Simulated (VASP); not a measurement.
## Sn: single point with LDA

The system is Sn.

```
Sn
1.0
     0.00000    3.23334    3.23334
     3.23334    0.00000    3.23334
     3.23334    3.23334    0.00000
Sn
2
Direct
  0.50000 0.50000 0.50000
  0.75000 0.75000 0.75000
```

This isn't the form of Sn at room conditions, which is tetragonal (white tin).

```json
{
 "Program": "VASP 6.6.1",
 "Task": "single point",
 "Functional": "LDA",
 "Potentials or basis": "VASP PAW LDA potentials, release 64 (Sn_d)",
 "Cutoff": "400 eV",
 "k mesh": "9 × 9 × 9",
 "Occupations": "fermi-dirac, width 0.1 eV",
 "Spin": "no spin polarisation",
 "Dipole correction": "no",
 "k mesh for the DOS": "14 × 14 × 14",
 "Occupations for the DOS": "tetrahedron",
 "Further INCAR settings": "ALGO = Normal; EDIFF = 1e-06"
}
```

```yaml
Valence_electrons_inside_the_program's_atomic_spheres: Sn 12.37
```

Levels at points of the mesh, in eV from the Fermi level:
```tsv
k point	band 12	band 13	band 14	band 15	band 16	band 17
(0.00, 0.00, 0.00)	-0.74	0.07	0.07	0.07	2.13	2.13
(0.50, 0.00, 0.00)	-6.40	-1.15	-1.15	-0.10	3.21	3.21
(0.50, 0.50, 0.00)	-7.61	-2.52	-2.52	0.73	0.73	7.70
```

Run time: 46 s on 1 thread of Intel(R) Xeon(R) Platinum 8488C (Sapphire Rapids), on a shared host, peak memory 0.18 GiB.

Caveat: spin-orbit coupling is left out, which moves the levels of the heavy elements.
